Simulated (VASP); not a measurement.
# LaAs (P1) in VASP: a series of runs, part 2 of 2

VASP 6.6.1.

### 3 Single point, LDA

This run uses another cell than the first one, of 28.87 Å³/atom.

INCAR

```
SYSTEM = LaAs
PREC     = Accurate       ! precision mode
ENCUT    = 520            ! plane-wave cutoff, eV
EDIFF    = 1E-7           ! SCF threshold, eV
ISMEAR   = -1             ! smearing method
SIGMA    = 0.1            ! smearing width, eV
LREAL    = .FALSE.        ! projectors in reciprocal space
LASPH    = .TRUE.         ! aspherical terms in the spheres
NELM     = 80             ! most SCF steps
ALGO     = Normal         ! electronic algorithm
ISIF     = 2              ! what is computed and relaxed
LWAVE    = .FALSE.        ! write WAVECAR
LCHARG   = .FALSE.        ! write CHGCAR
GGA      = CA             ! functional
NBANDS   = 15             ! bands
```

KPOINTS

```
Automatic mesh
0
G
  6 6 6
  0 0 0
```

POSCAR

```
LaAs
1.0
    0.0608282803      3.0033277035      3.0244523779
    3.0326386884     -0.0332643739      3.1185450320
    3.0657433294      3.1305349819     -0.0663690148
La As
1 1
Direct
    0.4880000000      0.5057300000      0.5221300000
    0.0239600000      0.9866400000      0.9817300000
```

Potentials or basis: VASP PAW LDA potentials, release 64 (La, As).

Launch:

```
$ cat potpaw_LDA.64/La/POTCAR potpaw_LDA.64/As/POTCAR > POTCAR
$ mpirun -np 1 vasp_std > vasp.out
```

OUTCAR:

```text
SYSTEM = LaAs
   PREC = Accurate
   ENCUT = 520
   EDIFF = 1E-7
   ISMEAR = -1
   LREAL = .FALSE.
   LASPH = .TRUE.
   NELM = 80
   ISIF = 2
   GGA = CA

 ion  position               nearest neighbor table
   1  0.488  0.506  0.522-   2 2.84   2 3.06   2 3.07   2 3.11   2 3.16   2 3.20
   2  0.024  0.987  0.982-   1 2.84   1 3.06   1 3.07   1 3.11   1 3.16   1 3.20

  Warning from LATTYP: Got some problem with cell dimensions!
  Tried to take original basis but could not verify dimensions!
  LATTYP: Found a triclinic cell.
 ALAT       =     4.3500950621
 B/A-ratio  =     0.9799198198
 C/A-ratio  =     1.0320154206
 COS(alpha) =     0.0067241888
 COS(beta)  =     0.5088361485
 COS(gamma) =     0.5132007318

  Lattice vectors:

 A1 = (   3.0326386884,  -0.0332643739,   3.1185450320)
 A2 = (   0.0608282803,   3.0033277035,   3.0244523779)
 A3 = (  -0.0331046410,  -3.1637993558,   3.1849140468)

Analysis of symmetry for initial positions (statically):
=====================================================================
 Subroutine PRICEL returns:
 Original cell was already a primitive cell.

 Routine SETGRP: Setting up the symmetry group for a
 triclinic supercell.

 Subroutine GETGRP returns: Found  1 space group operations
 (whereof  1 operations were pure point group operations)
 out of a pool of  2 trial point group operations.

The static configuration has the point symmetry C_1 .

Analysis of symmetry for dynamics (positions and initial velocities):
=====================================================================
 Subroutine PRICEL returns:
 Original cell was already a primitive cell.

 Routine SETGRP: Setting up the symmetry group for a
 triclinic supercell.

 Subroutine GETGRP returns: Found  1 space group operations
 (whereof  1 operations were pure point group operations)
 out of a pool of  2 trial point group operations.

The dynamic configuration has the point symmetry C_1 .

 Subroutine INISYM returns: Found  1 space group operations
 (whereof  1 operations are pure point group operations),
 and found     1 'primitive' translations

----------------------------------------------------------------------------------------

                                     Primitive cell

  volume of cell :      57.7465

  direct lattice vectors                    reciprocal lattice vectors
     0.060828280  3.003327704  3.024452378    -0.169023376  0.169048058  0.166170474
     3.032638688 -0.033264374  3.118545032     0.167412460 -0.160637156  0.156148138
     3.065743329  3.130534982 -0.066369015     0.163934108  0.155548427 -0.157759048

  length of vectors
     4.262744370  4.350095062  4.382172553     0.291133602  0.279666710  0.275604104

  position of ions in fractional coordinates (direct lattice)
     0.488000000  0.505730000  0.522130000
     0.023960000  0.986640000  0.981730000

  ion indices of the primitive-cell ions
   primitive index   ion index
                 1           1
                 2           2

----------------------------------------------------------------------------------------

[... 23 lines left out ...]

 Following reciprocal coordinates:
            Coordinates               Weight
  0.000000  0.000000  0.000000      1.000000
  0.166667  0.000000 -0.000000      2.000000
  0.333333  0.000000 -0.000000      2.000000
  0.500000  0.000000  0.000000      1.000000
  0.000000  0.166667  0.000000      2.000000
  0.166667  0.166667  0.000000      2.000000
[... 16 lines left out ...]
  0.333333  0.000000  0.166667      2.000000
  0.500000  0.000000  0.166667      2.000000
 [... further k-points ...]
   k-points           NKPTS =    112   k-points in BZ     NKDIM =    112   number of bands    NBANDS=     15
   number of dos      NEDOS =    301   number of ions     NIONS =      2
   total plane-waves  NPLWV =  36864
   dimension x,y,z NGX =    32 NGY =   32 NGZ =   36
   dimension x,y,z NGXF=    64 NGYF=   64 NGZF=   72
   ions per type =               1   1
   NGX,Y,Z   is equivalent  to a cutoff of  12.48, 12.23, 13.66 a.u.
   NGXF,Y,Z  is equivalent  to a cutoff of  24.96, 24.46, 27.31 a.u.
 SYSTEM =  LaAs
   PREC   = accura    normal or accurate (medium, high low for compatibility)
   ISTART =      0    job   : 0-new  1-cont  2-samecut
   ICHARG =      2    charge: 1-file 2-atom 10-const
   ISPIN  =      1    spin polarized calculation?
   LNONCOLLINEAR =      F non collinear calculations
   LSORBIT =      F    spin-orbit coupling
   LASPH  =      T    aspherical Exc in radial PAW
   ENCUT  =  520.0 eV  38.22 Ry    6.18 a.u.   7.93  8.09  8.15*2*pi/ulx,y,z
   NELM   =     80;   NELMIN=  2; NELMDL= -5     # of ELM steps
   EDIFF  = 0.1E-06   stopping-criterion for ELM
   LREAL  =      F    real-space projection
   EDIFFG = 0.1E-05   stopping-criterion for IOM
   NSW    =      0    number of steps for IOM
   IBRION =     -1    ionic relax: 0-MD 1-quasi-New 2-CG
   NFREE  =      0    steps in history (QN), initial steepest desc. (CG)
   ISIF   =      2    stress and relaxation
   ISYM   =      2    0-nonsym 1-usesym 2-fastsym
   POTIM  = 0.5000    time-step for ionic-motion
   TEBEG  =    0.0;   TEEND  =   0.0 temperature during run
   PSTRESS=    0.0 pullay stress
   NELECT =      16.0000    total number of electrons
   NUPDOWN=      -1.0000    fix difference up-down
   EMIN   =  10.00;   EMAX   =-10.00  energy-range for DOS
   EFERMI =   0.00;   METHOD = LEGACY
   ISMEAR =    -1;   SIGMA  =   0.10  broadening in eV -4-tet -1-fermi 0-gaus
   EFERMI_NEDOS =   21; number of points for ismear=-14 and -15
   IALGO  =     38    algorithm
   IMIX   =      4    mixing-type and parameters
     AMIX     =   0.40;   BMIX     =  1.00
     AMIX_MAG =   1.60;   BMIX_MAG =  1.00
  volume/ion in A,a.u.               =      28.87       194.85
  Fermi-wavevector in a.u.,A,eV,Ry     =   1.067267  2.016842 15.497828  1.139058
  Thomas-Fermi vector in A             =   2.202878
   LORBIT       =      0    0 simple, 1 ext, 2 COOP (PROOUT), +10 PAW based schemes
   GGA     = CA    functional components
   LHFCALC =     F    Hartree Fock is set to
   AEXX    =    0.0000 exact exchange contribution
   IVDW    =     0    specifies the selected vdW correction
   LEPSILON=     F    determine dielectric tensor
   LRPA    =     F    only Hartree local field effects (RPA)
 non-spin polarized calculation
  energy-cutoff  :      520.00
  volume of cell :       57.75
 maximum number of plane-waves:      1572
   NGX = 15   NGY = 17   NGZ = 17

 number of electron      16.0000000 magnetization

 Free energy of the ion-electron system (eV)
  ---------------------------------------------------
  ext. energy  EPLUGINS =         0.00000000
  ---------------------------------------------------
  free energy    TOTEN  =       -13.94140709 eV

  energy without entropy =      -13.93334897  energy(sigma->0) =      -13.93737803

 E-fermi :   6.0349     XC(G=0):  -9.8829

 val. band max:        6.0104036972   @ k =   0.0000   0.0000   0.0000
 cond. band min:       6.0869606335   @ k =  -0.0000   0.3333   0.3333
 fundamental gap:      0.0765569363
 Fermi energy:         6.0348845084

 k-point     1 :       0.0000    0.0000    0.0000
  band No.  band energies     occupation
      1     -25.9618      2.00000
      2      -9.6030      2.00000
      3      -9.5671      2.00000
      4      -9.5345      2.00000
      5      -3.9658      2.00000
      6       5.7327      1.90708
      7       5.9273      1.49152
      8       6.0104      1.12180
      9       7.3866      0.00000
     10       7.5512      0.00000
     11       7.8547      0.00000
     12       8.1986      0.00000
     13       8.4177      0.00000
     14       8.5574      0.00000
[... 401 lines left out ...]
      2     -10.1394      2.00000
      3      -9.6911      2.00000
      4      -9.6573      2.00000
      5      -2.8687      2.00000
      6       3.2083      2.00000
      7       4.2208      2.00000
      8       4.4758      2.00000
      9       7.7434      0.00000
     10       8.3169      0.00000
     11       8.3575      0.00000
     12       8.5795      0.00000
     13       8.5872      0.00000
     14       8.6645      0.00000
     15       8.7023      0.00000

 [... further k-points ...]
[... 5 lines left out ...]
  --------------------------------------------------------------------------------------
  -------------------------------------------------------------------------------------
  Total        0.8170013     -1.1839658     -1.4189346     -0.3127798      0.5548940      0.0242950
  in kB       22.6677159    -32.8491499    -39.3683654     -8.6780812     15.3955446      0.6740656
  external PRESSURE =     -16.5165998 kB  Pullay stress =       0.0000000 kB

 VOLUME and BASIS-vectors are now :
 -----------------------------------------------------------------------------
  energy-cutoff  :      520.00
  volume of cell :       57.75
      direct lattice vectors                 reciprocal lattice vectors
     0.060828280  3.003327704  3.024452378    -0.169023376  0.169048058  0.166170474
     3.032638688 -0.033264374  3.118545032     0.167412460 -0.160637156  0.156148138
     3.065743329  3.130534982 -0.066369015     0.163934108  0.155548427 -0.157759048

 POSITION                                       TOTAL-FORCE (eV/Angst)
 -----------------------------------------------------------------------------------
      3.16410      3.08335      3.01842        -0.788950     -0.083069      0.094740
      6.00331      3.11248      3.08419         0.788950      0.083069     -0.094740
 -----------------------------------------------------------------------------------
    total drift:                               -0.000176     -0.000002     -0.000007

  FREE ENERGIE OF THE ION-ELECTRON SYSTEM (eV)
  ---------------------------------------------------
  free  energy   TOTEN  =       -13.9414070876 eV

  energy  without entropy=      -13.9333489716  energy(sigma->0) =      -13.93737803
```

It took 75 s on 1 thread of Intel Xeon 8259CL, shared host; peak memory 0.26 GiB.

What came out:

* Free energy: -13.9414 eV
* Pressure: -1.7 GPa
* Largest force: 0.799 eV/Å
* Band gap on the k mesh: zero (bands 8 and 9 overlap by 0.11 eV)

Forces on the atoms (eV/Å):
```
La  -0.789 -0.083  0.095
As   0.789  0.083 -0.095
```

Caveat: the stress differs along the axes, from -4 to 2 GPa; semilocal functionals underestimate gaps, and a narrow one can read as zero; spin-orbit coupling is left out, which moves the levels of the heavy elements.

### 4 Single point, LDA

This run uses another cell than the first one, of 29.16 Å³/atom.

INCAR

```
SYSTEM = LaAs
PREC = Accurate
ENCUT = 520
EDIFF = 1E-6
ISMEAR = -1
SIGMA = 0.1
LREAL = .False.
LASPH = .True.
NELM = 60
ALGO = Normal
ISIF = 2
LWAVE = .False.
LCHARG = .False.
GGA = CA
NBANDS = 15
```

KPOINTS

```
regular mesh
0
Gamma
  6 6 6
  0 0 0
```

POSCAR

```
LaAs
1.0
    0.0610313812      3.0133555833      3.0345507913
    3.0427644353     -0.0333754410      3.1289576136
    3.0759796101      3.1409875970     -0.0665906158
La As
1 1
Direct
    0.4880000000      0.5057300000      0.5221300000
    0.0239600000      0.9866400000      0.9817300000
```

Launch:

```
$ cat potpaw_LDA.64/La/POTCAR potpaw_LDA.64/As/POTCAR > POTCAR
$ mpirun -np 1 vasp_std > vasp.out
```

Run time: 65 s. Hardware: 1 thread of Intel Xeon 8259CL, shared host; peak memory 0.26 GiB.

Results (log left out):

* Free energy: -13.9343 eV
* Pressure: -2.3 GPa
* Largest force: 0.768 eV/Å
* Band gap on the k mesh: zero (bands 8 and 9 overlap by 0.11 eV)

Forces on the atoms (eV/Å):
```
La  -0.758 -0.079  0.090
As   0.758  0.079 -0.090
```

Stress tensor (GPa, compression positive):
```
 1.45 -0.87  0.05
-0.87 -3.86  1.54
 0.05  1.54 -4.48
```

Levels at points of the mesh, in eV from the Fermi level:
| k point | band 4 | band 5 | band 6 | band 7 | band 8 | band 9 | band 10 | band 11 | band 12 | band 13 |
| --- | --- | --- | --- | --- | --- | --- | --- | --- | --- | --- |
| (0.00, 0.00, 0.00) | -15.61 | -9.98 | -0.30 | -0.11 | -0.03 | 1.35 | 1.51 | 1.81 | 2.13 | 2.37 |
| (0.50, 0.00, 0.00) | -15.69 | -8.66 | -3.26 | -2.05 | -1.88 | 2.05 | 2.25 | 2.26 | 2.53 | 2.53 |
| (0.00, 0.50, 0.00) | -15.66 | -8.67 | -3.27 | -1.85 | -1.57 | 2.01 | 2.26 | 2.29 | 2.49 | 2.52 |
| (0.50, 0.50, 0.00) | -15.76 | -9.60 | -1.31 | -0.86 | -0.20 | 0.27 | 2.36 | 2.42 | 2.44 | 2.47 |
| (0.00, 0.00, 0.50) | -15.65 | -8.69 | -3.28 | -1.77 | -1.55 | 2.00 | 2.27 | 2.30 | 2.49 | 2.51 |
| (0.50, 0.00, 0.50) | -15.77 | -9.60 | -1.27 | -0.87 | -0.25 | 0.29 | 2.35 | 2.41 | 2.45 | 2.48 |
| (0.00, 0.50, 0.50) | -15.78 | -9.59 | -1.04 | -0.54 | -0.28 | -0.13 | 2.35 | 2.36 | 2.47 | 2.49 |
| (0.50, 0.50, 0.50) | -15.67 | -8.66 | -3.27 | -1.96 | -1.62 | 2.03 | 2.25 | 2.29 | 2.50 | 2.52 |

Caveat: the stress differs along the axes, from -4 to 1 GPa; semilocal functionals underestimate gaps, and a narrow one can read as zero; spin-orbit coupling is left out, which moves the levels of the heavy elements.

### 5 Overview

| cell | gap on the mesh (eV) | pressure (GPa) | largest force (eV/Å) |
| --- | --- | --- | --- |
| a = 4.270, b = 4.357, c = 4.390 Å, angles 61.9, 59.8, 59.1°, 2 atoms, atomic positions A | none | -1.8 | 0.90 |
| a = 4.263, b = 4.350, c = 4.382 Å, angles 61.9, 59.8, 59.1°, 2 atoms, atomic positions B | none | -1.7 | 0.80 |
| a = 4.277, b = 4.365, c = 4.397 Å, angles 61.9, 59.8, 59.1°, 2 atoms, atomic positions B | none | -2.3 | 0.77 |

Alike in all rows: task single point; level LDA; potentials or basis VASP PAW LDA potentials, release 64 (La, As); no spin polarisation; k mesh 6 × 6 × 6; cutoff (eV) 520; smearing fermi-dirac 0.1 eV.

Caveats: semilocal functionals underestimate gaps, and a narrow one can read as zero; spin-orbit coupling is left out, which moves the levels of the heavy elements; the stress differs along the axes, from -4 to 2 GPa (at least some runs); the stress differs along the axes, from -4 to 1 GPa (at least some runs).

Total energies depend on the potentials used, so only differences within one code and one set of settings carry meaning.

The gap in the log of VASP goes by the Fermi energy; the results here count the filled bands.